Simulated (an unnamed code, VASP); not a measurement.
# Se: VASP beside the unnamed code

The input INCAR:

```
  PREC = Accurate
  ENCUT = 520
  EDIFF = 1E-6
  ISMEAR = 0
  SIGMA = 0.15
  LREAL = False
  LASPH = True
  NELM = 100
  ALGO = Normal
  ISIF = 2
  LWAVE = False
  LCHARG = False
  GGA = PS
  NBANDS = 9
```

Contents of KPOINTS:

```
Automatic mesh
0
Gamma
  20 20 20
```

File POSCAR:

```
Se
1.0
   -1.7886210456      1.7886210456      1.7886210456
    1.7886210456     -1.7886210456      1.7886210456
    1.7886210456      1.7886210456     -1.7886210456
Se
1
Direct
    0.0000000000      0.0000000000      0.0000000000
```

Input for the unnamed code:

```yaml
crystal:
  lattice:
    - [-1.7886210456, 1.7886210456, 1.7886210456]
    - [1.7886210456, -1.7886210456, 1.7886210456]
    - [1.7886210456, 1.7886210456, -1.7886210456]
  atoms:
    - { symbol: Se, position: [0.0, 0.0, 0.0] }
basis:
  ecutwfc: 420
kpoints:
  mp_grid: { grid: [20, 20, 20] }
hamiltonian:
  xc: pbesol
scf:
  occupations: { method: gaussian, width: 0.15 }
output:
  forces: true
  stress: true
  eigenvalues: true
```

Change from the starting cell: strain +0.050 along x and y, +0.050 along z, atoms carried along.

Alike in both runs: task single point; functional PBEsol; k mesh 20 × 20 × 20; occupations gaussian, width 0.15 eV; no spin polarisation.

```csv
,VASP,unnamed code
version,VASP 6.6.1,unnamed code
potentials or method,"VASP PAW PBE potentials, release 64 (Se)","scalar-relativistic, plane waves, PAW"
plane-wave cutoff (eV),520,420
valence electrons in the cell,6,16
```

```csv
,VASP,unnamed code,unnamed code less VASP
gap on the k mesh at the Fermi level (eV),none,none,-
pressure (GPa),-9.9,-9.9,-0.01
```

VASP's potentials were made for PBE, not for PBEsol. A gap of «none» marks a metal or a gap that the smearing closes. VASP's potentials hold 6 valence electrons a cell and the unnamed code's 16, so a difference there can come from the potentials and not from the codes.

How long it took:

- unnamed code: 4 s of wall time on 1 thread (processor not recorded), started by `dft run input.yaml --threads 1 --pin off --max-ram 1228MiB --backend cpu --events-out ev --progress --plain --runs-dir out`.

Each run was timed once on a host shared with other jobs, which can slow it. A run may also have computed things that aren't shown. The unnamed code was a development build. These times show the scale of the cost.
